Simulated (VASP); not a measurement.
Input of a VASP 6.6.1 run:

The input INCAR:

```
PREC = Accurate
ENCUT = 500
EDIFF = 1E-7
ISMEAR = 0
SIGMA = 0.05
LREAL = False
LASPH = True
NELM = 120
ALGO = Normal
ISIF = 3
LWAVE = False
LCHARG = False
GGA = PS
IBRION = 2
NSW = 60
EDIFFG = -0.02
GGA_COMPAT = False
NELMIN = 4
```

Contents of KPOINTS:

```
regular mesh
0
Gamma
  17 17 17
```

Contents of POSCAR:

```
Au
1.0
    0.0000000000      2.0350000000      2.0350000000
    2.0350000000      0.0000000000      2.0350000000
    2.0350000000      2.0350000000      0.0000000000
Au
1
Direct
    0.0000000000      0.0000000000      0.0000000000
```

Potentials or basis: VASP PAW PBE potentials, release 64 (Au).

Run with:

```sh
$ cat potpaw_PBE.64/Au/POTCAR > POTCAR
$ mpirun -np 1 vasp_std > vasp.out
```

(1) What does it give for the relaxed cell?

(2) Predict the relaxed volume.

(3) Predict the band gap on the k mesh.

(4) Estimate the space group after relaxing (to 0.1 Å).

Results:

(1) a = 2.884 Å, b = 2.884 Å, c = 2.884 Å, α = 60.00°, β = 60.00°, γ = 60.00°.

(2) 16.97 Å³/atom.

(3) zero (an odd number of electrons rules out a gap without spin polarisation).

(4) Fm-3m (No. 225).

Caveat: the PAW data sets were made with another functional, which shifts forces and pressure a little; spin-orbit coupling is left out, which moves the levels of the heavy elements.

Time and hardware: the PBEsol cell relaxation behind this took 20 s of wall time on one MPI rank of Intel Xeon 8481C. The host was shared with other jobs, which can slow a run.
